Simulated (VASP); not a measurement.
# Li2O (Fm-3m) in VASP: further runs

The runs below take Li2O through single point, with r2SCAN, PBE.

Program: VASP 6.6.1. These are calculated values, not measurements. Logs are shortened: lines on timing, memory, paths and dates and some standing lists are left out, and cuts for length are marked.

## 1. The cell of the first run

It takes space group Fm-3m (No. 225, cubic). The conventional cell has a = 4.622 Å, b = 4.622 Å, c = 4.622 Å, α = 90.00°, β = 90.00°, γ = 90.00°. O (site symmetry m-3m) has 8 Li at 2.00 Å within 2.7 Å. Li (site symmetry -43m) has 4 O at 2.00 Å and 6 Li at 2.31 Å within 2.7 Å.

## 2. Single point, r2SCAN (volume scaled by 0.98)

Input file POSCAR:

```
Li2O
1.0
    0.0000000000      2.3112374390      2.3112374390
    2.3112374390      0.0000000000      2.3112374390
    2.3112374390      2.3112374390      0.0000000000
O Li
1 2
Direct
    0.0000000000      0.0000000000      0.0000000000
    0.2500000000      0.2500000000      0.2500000000
    0.7500000000      0.7500000000      0.7500000000
```

Input file INCAR.step1:

```
SYSTEM = Li2O
PREC = Accurate
ENCUT = 830
ISMEAR = -1
SIGMA = 0.05
LREAL = .False.
LASPH = .True.
NELM = 120
NBANDS = 13
GGA = PE
ALGO = Normal
EDIFF = 1E-5
LWAVE = .True.
LCHARG = .False.
GGA_COMPAT = .False.
```

Input file INCAR.step2:

```
SYSTEM = Li2O
PREC = Accurate
ENCUT = 830
EDIFF = 1E-6
ISMEAR = -1
SIGMA = 0.05
LREAL = .False.
LASPH = .True.
NELM = 120
ALGO = Normal
ISIF = 2
LWAVE = .False.
LCHARG = .False.
METAGGA = R2SCAN
LMIXTAU = .True.
NBANDS = 13
ISTART = 1
GGA_COMPAT = .False.
```

Input file KPOINTS:

```
regular mesh
0
Gamma
  10 10 10
  0 0 0
```

Potentials or basis: VASP PAW PBE potentials, release 64 (O, Li_sv).

On the command line:

```bash
cat potpaw_PBE.64/O/POTCAR potpaw_PBE.64/Li_sv/POTCAR > POTCAR
cp INCAR.step1 INCAR
mpirun -np 1 vasp_std > vasp.out
cp INCAR.step2 INCAR
mpirun -np 1 vasp_std > vasp.out
```

OUTCAR:

```text
SYSTEM = Li2O
   PREC = Accurate
   ENCUT = 830
   EDIFF = 1E-6
   ISMEAR = -1
   LREAL = .False.
   LASPH = .True.
   NELM = 120
   ISIF = 2
   METAGGA = R2SCAN
   ISTART = 1

 ion  position               nearest neighbor table
   1  0.000  0.000  0.000-   3 2.00   3 2.00   3 2.00   2 2.00   3 2.00   2 2.00   2 2.00   2 2.00

   2  0.250  0.250  0.250-   1 2.00   1 2.00   1 2.00   1 2.00   3 2.31   3 2.31   3 2.31   3 2.31
                             3 2.31   3 2.31
   3  0.750  0.750  0.750-   1 2.00   1 2.00   1 2.00   1 2.00   2 2.31   2 2.31   2 2.31   2 2.31
                             2 2.31   2 2.31

  LATTYP: Found a face centered cubic cell.
 ALAT       =     4.6224748780

  Lattice vectors:

 A1 = (   0.0000000000,   2.3112374390,   2.3112374390)
 A2 = (   2.3112374390,   0.0000000000,   2.3112374390)
 A3 = (   2.3112374390,   2.3112374390,   0.0000000000)

Analysis of symmetry for initial positions (statically):
=====================================================================
 Subroutine PRICEL returns:
 Original cell was already a primitive cell.

 Routine SETGRP: Setting up the symmetry group for a
 face centered cubic supercell.

 Subroutine GETGRP returns: Found 48 space group operations
 (whereof 48 operations were pure point group operations)
 out of a pool of 48 trial point group operations.

The static configuration has the point symmetry O_h .

Analysis of symmetry for dynamics (positions and initial velocities):
=====================================================================
 Subroutine PRICEL returns:
 Original cell was already a primitive cell.

 Routine SETGRP: Setting up the symmetry group for a
 face centered cubic supercell.

 Subroutine GETGRP returns: Found 48 space group operations
 (whereof 48 operations were pure point group operations)
 out of a pool of 48 trial point group operations.

The dynamic configuration has the point symmetry O_h .

 Subroutine INISYM returns: Found 48 space group operations
 (whereof 48 operations are pure point group operations),
 and found     1 'primitive' translations

----------------------------------------------------------------------------------------

                                     Primitive cell

  volume of cell :      24.6924

  direct lattice vectors                    reciprocal lattice vectors
     0.000000000  2.311237439  2.311237439    -0.216334329  0.216334329  0.216334329
     2.311237439  0.000000000  2.311237439     0.216334329 -0.216334329  0.216334329
     2.311237439  2.311237439  0.000000000     0.216334329  0.216334329 -0.216334329

  length of vectors
     3.268583332  3.268583332  3.268583332     0.374702049  0.374702049  0.374702049

  position of ions in fractional coordinates (direct lattice)
     0.000000000  0.000000000  0.000000000
     0.250000000  0.250000000  0.250000000
     0.750000000  0.750000000  0.750000000

  ion indices of the primitive-cell ions
   primitive index   ion index
                 1           1
                 2           2
                 3           3

----------------------------------------------------------------------------------------

 KPOINTS: regular mesh

Automatic generation of k-mesh.
 Grid dimensions read from file:
 generate k-points for:   10   10   10

 Generating k-lattice:

  Cartesian coordinates                     Fractional coordinates (reciprocal lattice)
    -0.021633433  0.021633433  0.021633433     0.100000000  0.000000000  0.000000000
     0.021633433 -0.021633433  0.021633433     0.000000000  0.100000000  0.000000000
     0.021633433  0.021633433 -0.021633433     0.000000000  0.000000000  0.100000000

  Length of vectors
     0.037470205  0.037470205  0.037470205

  Shift w.r.t. Gamma in fractional coordinates (k-lattice)
     0.000000000  0.000000000  0.000000000

 Subroutine IBZKPT returns following result:
 ===========================================

 Found     47 irreducible k-points:

 Following reciprocal coordinates:
            Coordinates               Weight
  0.000000  0.000000  0.000000      1.000000
  0.100000  0.000000  0.000000      8.000000
  0.200000  0.000000  0.000000      8.000000
  0.300000  0.000000  0.000000      8.000000
  0.400000  0.000000  0.000000      8.000000
  0.500000  0.000000  0.000000      4.000000
[... 16 lines left out ...]
  0.300000  0.300000  0.000000      6.000000
  0.400000  0.300000  0.000000     24.000000
 [... further k-points ...]
   k-points           NKPTS =     47   k-points in BZ     NKDIM =     47   number of bands    NBANDS=     13
   number of dos      NEDOS =    301   number of ions     NIONS =      3
   total plane-waves  NPLWV =  32768
   dimension x,y,z NGX =    32 NGY =   32 NGZ =   32
   dimension x,y,z NGXF=    64 NGYF=   64 NGZF=   64
   ions per type =               1   2
   NGX,Y,Z   is equivalent  to a cutoff of  16.28, 16.28, 16.28 a.u.
   NGXF,Y,Z  is equivalent  to a cutoff of  32.55, 32.55, 32.55 a.u.
 SYSTEM =  Li2O
[... 32 lines left out ...]
  Thomas-Fermi vector in A             =   2.419139
   LORBIT       =      0    0 simple, 1 ext, 2 COOP (PROOUT), +10 PAW based schemes
   METAGGA = R2SCAN    functional components
   LHFCALC =     F    Hartree Fock is set to
   AEXX    =    0.0000 exact exchange contribution
   IVDW    =     0    specifies the selected vdW correction
   LEPSILON=     F    determine dielectric tensor
   LRPA    =     F    only Hartree local field effects (RPA)
 non-spin polarized calculation
  energy-cutoff  :      830.00
  volume of cell :       24.69
 maximum number of plane-waves:      1363
   NGX = 15   NGY = 15   NGZ = 15

 number of electron      11.9999999 magnetization

 Free energy of the ion-electron system (eV)
  ---------------------------------------------------
  ext. energy  EPLUGINS =         0.00000000
  ---------------------------------------------------
  free energy    TOTEN  =       -16.83693186 eV

  energy without entropy =      -16.83693186  energy(sigma->0) =      -16.83693186

 E-fermi :   2.0166     XC(G=0): -10.2623

 val. band max:        0.9165533267   @ k =   0.0000   0.0000   0.0000
 cond. band min:       6.5813746710   @ k =   0.5000   0.5000   0.0000
 fundamental gap:      5.6648213443
 Fermi energy:         2.0165920924

 k-point     1 :       0.0000    0.0000    0.0000
  band No.  band energies     occupation
      1     -43.3567      2.00000
      2     -43.0407      2.00000
      3     -15.4548      2.00000
      4       0.9166      2.00000
      5       0.9166      2.00000
      6       0.9166      2.00000
      7       6.9805      0.00000
      8      13.9938      0.00000
      9      13.9938      0.00000
     10      13.9938      0.00000
     11      21.0948      0.00000
     12      21.0948      0.00000
     13      21.0948      0.00000

 k-point     2 :       0.1000    0.0000    0.0000
  band No.  band energies     occupation
      1     -43.3477      2.00000
      2     -43.0472      2.00000
      3     -15.4368      2.00000
      4       0.5895      2.00000
      5       0.8701      2.00000
      6       0.8701      2.00000
      7       7.2497      0.00000
      8      14.0064      0.00000
      9      14.1415      0.00000
     10      14.1415      0.00000
     11      19.9561      0.00000
     12      19.9561      0.00000
     13      21.4361      0.00000

 k-point     3 :       0.2000    0.0000    0.0000
  band No.  band energies     occupation
      1     -43.3218      2.00000
      2     -43.0665      2.00000
      3     -15.3882      2.00000
      4      -0.1740      2.00000
      5       0.7531      2.00000
      6       0.7531      2.00000
      7       7.9452      0.00000
      8      13.9065      0.00000
      9      14.3939      0.00000
     10      14.3939      0.00000
     11      18.9468      0.00000
     12      18.9468      0.00000
     13      22.3542      0.00000
[... 305 lines left out ...]
 k-point    23 :       0.3000    0.3000    0.0000
  band No.  band energies     occupation
      1     -43.2751      2.00000
      2     -43.0987      2.00000
      3     -15.2923      2.00000
      4      -0.3171      2.00000
      5      -0.0234      2.00000
      6      -0.0234      2.00000
      7       7.5615      0.00000
      8      14.8917      0.00000
      9      14.8917      0.00000
     10      15.7866      0.00000
     11      16.2909      0.00000
     12      23.6649      0.00000
     13      25.7489      0.00000

 k-point    24 :       0.4000    0.3000    0.0000
  band No.  band energies     occupation
      1     -43.2525      2.00000
      2     -43.1159      2.00000
      3     -15.2534      2.00000
      4      -0.6980      2.00000
      5      -0.1614      2.00000
      6      -0.1077      2.00000
      7       7.5121      0.00000
      8      14.6541      0.00000
      9      15.0905      0.00000
     10      16.1800      0.00000
     11      17.1018      0.00000
     12      23.2947      0.00000
     13      24.5782      0.00000

 [... further k-points ...]

------------------------ aborting loop because EDIFF is reached ----------------------------------------

  FORCE on cell =-STRESS in cart. coord.  units (eV):
  Direction    XX          YY          ZZ          XY          YZ          ZX
  --------------------------------------------------------------------------------------
  -------------------------------------------------------------------------------------
  Total       -0.4204335     -0.4204335     -0.4204335     -0.0000000      0.0000000      0.0000000
  in kB      -27.2799916    -27.2799916    -27.2799916     -0.0000000      0.0000000      0.0000000
  external PRESSURE =     -27.2799916 kB  Pullay stress =       0.0000000 kB

 VOLUME and BASIS-vectors are now :
 -----------------------------------------------------------------------------
  energy-cutoff  :      830.00
  volume of cell :       24.69
      direct lattice vectors                 reciprocal lattice vectors
     0.000000000  2.311237439  2.311237439    -0.216334329  0.216334329  0.216334329
     2.311237439  0.000000000  2.311237439     0.216334329 -0.216334329  0.216334329
     2.311237439  2.311237439  0.000000000     0.216334329  0.216334329 -0.216334329

 POSITION                                       TOTAL-FORCE (eV/Angst)
 -----------------------------------------------------------------------------------
      0.00000      0.00000      0.00000        -0.000000      0.000000      0.000000
      1.15562      1.15562      1.15562         0.000000      0.000000      0.000000
      3.46686      3.46686      3.46686        -0.000000     -0.000000     -0.000000
 -----------------------------------------------------------------------------------
    total drift:                                0.000000     -0.000000      0.000000

  FREE ENERGIE OF THE ION-ELECTRON SYSTEM (eV)
  ---------------------------------------------------
  free  energy   TOTEN  =       -16.8369318575 eV

  energy  without entropy=      -16.8369318575  energy(sigma->0) =      -16.83693186
```

Run time: 46 s. Hardware: 1 thread of Intel Xeon 6975P-C (Granite Rapids), shared host; peak memory 0.18 GiB.

What came out:

| Property | Result |
| --- | --- |
| Free energy | -16.8369 eV |
| Pressure | -2.7 GPa |
| Band gap on the k mesh | 5.66 eV, indirect (least direct gap 6.06 eV) |

Caveat: the cell differs from its parent crystal (volume scaled by 0.98); the PAW data sets were made with another functional, which shifts forces and pressure a little. A k mesh can miss the band edges.

## 3. Single point, r2SCAN (volume scaled by 1.02)

Input file POSCAR:

```
Li2O
1.0
    0.0000000000      2.3422644627      2.3422644627
    2.3422644627      0.0000000000      2.3422644627
    2.3422644627      2.3422644627      0.0000000000
O Li
1 2
Direct
    0.0000000000      0.0000000000      0.0000000000
    0.2500000000      0.2500000000      0.2500000000
    0.7500000000      0.7500000000      0.7500000000
```

Input file INCAR.step1:

```
PREC     = Accurate       # precision mode
ENCUT    = 830            # plane-wave cutoff, eV
ISMEAR   = -1             # smearing method
SIGMA    = 0.05           # smearing width, eV
LREAL    = F              # projectors in reciprocal space
LASPH    = T              # aspherical terms in the spheres
NELM     = 120            # most SCF steps
NBANDS   = 13             # bands
GGA      = PE             # functional
ALGO     = Normal         # electronic algorithm
EDIFF    = 1E-5           # SCF threshold, eV
LWAVE    = T              # write WAVECAR
LCHARG   = F              # write CHGCAR
GGA_COMPAT= F
```

Input file INCAR.step2:

```
PREC     = Accurate       # precision mode
ENCUT    = 830            # plane-wave cutoff, eV
EDIFF    = 1E-6           # SCF threshold, eV
ISMEAR   = -1             # smearing method
SIGMA    = 0.05           # smearing width, eV
LREAL    = F              # projectors in reciprocal space
LASPH    = T              # aspherical terms in the spheres
NELM     = 120            # most SCF steps
ALGO     = Normal         # electronic algorithm
ISIF     = 2              # what is computed and relaxed
LWAVE    = F              # write WAVECAR
LCHARG   = F              # write CHGCAR
METAGGA  = R2SCAN         # meta-GGA
LMIXTAU  = T            
NBANDS   = 13             # bands
ISTART   = 1            
GGA_COMPAT= F
```

Input file KPOINTS:

```
Automatic mesh
0
Gamma
  10 10 10
```

Potentials or basis: VASP PAW PBE potentials, release 64 (O, Li_sv).

On the command line:

```bash
cat potpaw_PBE.64/O/POTCAR potpaw_PBE.64/Li_sv/POTCAR > POTCAR
cp INCAR.step1 INCAR
mpirun -np 1 vasp_std > vasp.out
cp INCAR.step2 INCAR
mpirun -np 1 vasp_std > vasp.out
```

Wall time 50 s (1 thread of Intel Xeon 6975P-C (Granite Rapids), shared host); peak memory 0.18 GiB.

The run converged. Its results:

```
Free energy            : -16.8113 eV
Pressure               : -6.2 GPa
Band gap on the k mesh : 5.58 eV, indirect (least direct gap 5.74 eV)
```

Levels at points of the mesh, in eV from the valence-band top:
```csv
k point,band 4,band 5,band 6,band 7,band 8,band 9
"(0.00, 0.00, 0.00)",0.00,0.00,0.00,5.74,12.83,12.83
"(0.50, 0.00, 0.00)",-2.63,-0.42,-0.42,9.78,10.37,12.80
"(0.50, 0.50, 0.00)",-1.55,-1.31,-1.31,5.58,14.32,14.32
```

Caveat: the cell differs from its parent crystal (volume scaled by 1.02); the PAW data sets were made with another functional, which shifts forces and pressure a little. A k mesh can miss the band edges.

## 4. Single point, r2SCAN (volume scaled by 1.06)

Input file POSCAR:

```
Li2O
1.0
    0.0000000000      2.3724905637      2.3724905637
    2.3724905637      0.0000000000      2.3724905637
    2.3724905637      2.3724905637      0.0000000000
O Li
1 2
Direct
    0.0000000000      0.0000000000      0.0000000000
    0.2500000000      0.2500000000      0.2500000000
    0.7500000000      0.7500000000      0.7500000000
```

Input file INCAR.step1:

```
PREC = Accurate
ENCUT = 830
ISMEAR = -1
SIGMA = 0.05
LREAL = False
LASPH = True
NELM = 120
NBANDS = 13
GGA = PE
ALGO = Normal
EDIFF = 1E-5
LWAVE = True
LCHARG = False
GGA_COMPAT = False
```

Input file INCAR.step2:

```
PREC = Accurate
ENCUT = 830
EDIFF = 1E-6
ISMEAR = -1
SIGMA = 0.05
LREAL = False
LASPH = True
NELM = 120
ALGO = Normal
ISIF = 2
LWAVE = False
LCHARG = True
METAGGA = R2SCAN
LMIXTAU = True
LELF = True
LVHAR = True
NBANDS = 13
ISTART = 1
GGA_COMPAT = False
```

Input file KPOINTS:

```
regular mesh
0
Gamma
  10 10 10
```

On the command line:

```bash
cat potpaw_PBE.64/O/POTCAR potpaw_PBE.64/Li_sv/POTCAR > POTCAR
cp INCAR.step1 INCAR
mpirun -np 1 vasp_std > vasp.out
cp INCAR.step2 INCAR
mpirun -np 1 vasp_std > vasp.out
```

Run time: 49 s. Hardware: 1 thread of Intel Xeon 6975P-C (Granite Rapids), shared host; peak memory 0.19 GiB.

It converged, with:

```yaml
Free_energy: -16.7673 eV
Pressure: -8.7 GPa
Band_gap_on_the_k_mesh: 5.45 eV, direct
```

Levels at points of the mesh, in eV from the valence-band top:
```csv
k point,band 2,band 3,band 4,band 5,band 6,band 7,band 8,band 9,band 10,band 11
"(0.00, 0.00, 0.00)",-44.16,-16.25,0.00,0.00,0.00,5.45,12.59,12.59,12.59,19.32
"(0.50, 0.00, 0.00)",-44.28,-16.05,-2.55,-0.40,-0.40,9.52,9.98,12.58,12.58,18.32
"(0.50, 0.50, 0.00)",-44.23,-16.01,-1.52,-1.25,-1.25,5.50,13.94,13.94,14.88,16.02
```

Caveat: the cell differs from its parent crystal (volume scaled by 1.06); the PAW data sets were made with another functional, which shifts forces and pressure a little.

## 5. Single point, PBE

This run uses another cell than the first one, of 8.40 Å³/atom, 1.020 times its volume.

Input file INCAR:

```
SYSTEM = Li2O
ALGO = Normal ; EDIFF = 1E-6
ENCUT = 750 ; GGA = PE
GGA_COMPAT = .FALSE. ; ISIF = 2
ISMEAR = 0 ; LASPH = .TRUE.
LCHARG = .TRUE. ; LELF = .TRUE.
LREAL = .FALSE. ; LVHAR = .TRUE.
LWAVE = .FALSE. ; NBANDS = 13
NELM = 120 ; PREC = Accurate
SIGMA = 0.02
```

Input file KPOINTS:

```
k-points
0
G
  10 10 10
  0 0 0
```

Input file POSCAR:

```
Li2O
1.0
    0.0000000000      2.3268543819      2.3268543819
    2.3268543819      0.0000000000      2.3268543819
    2.3268543819      2.3268543819      0.0000000000
O Li
1 2
Direct
    0.0000000000      0.0000000000      0.0000000000
    0.2500000000      0.2500000000      0.2500000000
    0.7500000000      0.7500000000      0.7500000000
```

On the command line:

```bash
cat potpaw_PBE.64/O/POTCAR potpaw_PBE.64/Li_sv/POTCAR > POTCAR
mpirun -np 1 vasp_std > vasp.out
```

It took 27 s on 1 thread of Intel Xeon 6975P-C, shared host; peak memory 0.17 GiB.

The run converged. Its results:

* Free energy: -14.3544 eV
* Pressure: -1.7 GPa
* Band gap on the k mesh: 4.94 eV, indirect (least direct gap 5.11 eV)

Levels at points of the mesh, in eV from the valence-band top:
```csv
k point,band 2,band 3,band 4,band 5,band 6,band 7,band 8,band 9,band 10,band 11
"(0.00, 0.00, 0.00)",-42.72,-15.41,0.00,0.00,0.00,5.11,11.81,11.81,11.81,18.77
"(0.50, 0.00, 0.00)",-42.86,-15.19,-2.72,-0.43,-0.43,9.07,9.59,11.94,11.94,17.58
"(0.50, 0.50, 0.00)",-42.81,-15.14,-1.58,-1.34,-1.34,4.94,13.33,13.33,14.43,15.49
```

## 6. Overview

| level | cell | cutoff (eV) | smearing | gap on the mesh (eV) | pressure (GPa) |
| --- | --- | --- | --- | --- | --- |
| r2SCAN | a = 3.269 Å, angles 60.0°, 3 atoms | 830 | fermi-dirac 0.05 eV | 5.66 | -2.7 |
| r2SCAN | a = 3.312 Å, angles 60.0°, 3 atoms | 830 | fermi-dirac 0.05 eV | 5.58 | -6.2 |
| r2SCAN | a = 3.355 Å, angles 60.0°, 3 atoms | 830 | fermi-dirac 0.05 eV | 5.45 | -8.7 |
| PBE | a = 3.291 Å, angles 60.0°, 3 atoms | 750 | gaussian 0.02 eV | 4.94 | -1.7 |

Alike in all rows: task single point; potentials or basis VASP PAW PBE potentials, release 64 (O, Li_sv); no spin polarisation; k mesh 10 × 10 × 10.

Caveats: the PAW data sets were made with another functional, which shifts forces and pressure a little (some runs).

Absolute energies hang on the potentials; compare differences alone.
